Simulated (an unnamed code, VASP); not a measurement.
# Two plane-wave programs on PbF2

POSCAR

```
PbF2
1.0
    0.0000000000      3.0255346875      3.0255346875
    2.9698500000      0.0556846875      2.9698500000
    2.9698500000      2.9698500000      0.0556846875
Pb F
1 2
Direct
    0.0000000000      0.0000000000      0.0000000000
    0.2500000000      0.2500000000      0.2500000000
    0.7500000000      0.7500000000      0.7500000000
```

INCAR.step1

```
PREC = Accurate ; ENCUT = 520
ISMEAR = 0 ; SIGMA = 0.05
LREAL = F ; LASPH = T
NELM = 80 ; NBANDS = 21
GGA = PE ; ALGO = Normal
EDIFF = 1E-4 ; LWAVE = T
LCHARG = F
```

Contents of INCAR.step2:

```
PREC = Accurate ; ENCUT = 520
EDIFF = 1E-6 ; ISMEAR = 0
SIGMA = 0.05 ; LREAL = F
LASPH = T ; NELM = 80
ALGO = Normal ; ISIF = 2
LWAVE = F ; LCHARG = F
METAGGA = R2SCAN ; LMIXTAU = T
NBANDS = 21 ; ISTART = 1
```

Contents of KPOINTS:

```
regular mesh
0
Gamma
  8 8 8
```

Input for the unnamed code:

```yaml
crystal:
  lattice:
    - [0.0, 3.0255346875, 3.0255346875]
    - [2.96985, 0.0556846875, 2.96985]
    - [2.96985, 2.96985, 0.0556846875]
  atoms:
    - { symbol: Pb, position: [0.0, 0.0, 0.0] }
    - { symbol: F, position: [0.25, 0.25, 0.25] }
    - { symbol: F, position: [0.75, 0.75, 0.75] }
basis:
  ecutwfc: 500
kpoints:
  mp_grid: { grid: [8, 8, 8] }
hamiltonian:
  xc: r2scan
scf:
  occupations: { method: gaussian, width: 0.05 }
output:
  forces: true
  stress: true
  eigenvalues: true
```

Change from the starting cell: strain +0.0375 x Voigt [0, 0, 0, 1, 0, 0], atoms carried along.

Alike in both runs: task single point; functional r2SCAN; k mesh 8 × 8 × 8; occupations gaussian, width 0.05 eV; no spin polarisation.

|  | VASP | unnamed code |
| --- | --- | --- |
| version | VASP 6.6.1 | unnamed code |
| potentials or method | VASP PAW PBE potentials, release 64 (Pb_d, F) | scalar-relativistic, plane waves, PAW |
| plane-wave cutoff (eV) | 520 | 500 |
| valence electrons in the cell | 28 | 28 |

VASP gave:

```
gap on the k mesh at the Fermi level (eV)                     : 4.92
least direct gap on the mesh (eV)                             : 5.07
pressure (GPa)                                                : -0.7
traceless stress, the component that is largest in VASP (GPa) : -1.25
rms of the force components (eV/Å)                            : 0.047
```

Estimate the unnamed code's values.

gap on the k mesh at the Fermi level (eV): 4.92; least direct gap on the mesh (eV): 5.06; pressure (GPa): -0.6; traceless stress, the component that is largest in VASP (GPa): -1.21; rms of the force components (eV/Å): 0.045.

VASP's potentials were made for PBE, not for r2SCAN. Atom by atom the forces differ by 0.002 eV/Å (rms over components). With one functional, cell and mesh, what is left measures potentials, basis and numerics.

Spin-orbit coupling is off throughout.

Run times:

- unnamed code: 6.5 s of wall time on 1 thread of a virtual AMD Turin (Zen 5), started by `dft run input.yaml --threads 1 --pin off --max-ram 2560MiB --backend cpu --events-out ev --progress --plain --runs-dir out`.

Each run was timed once on a shared host, so it is rough. A run may also have computed things that aren't shown. The unnamed code was a development build. These times show the scale of the cost.
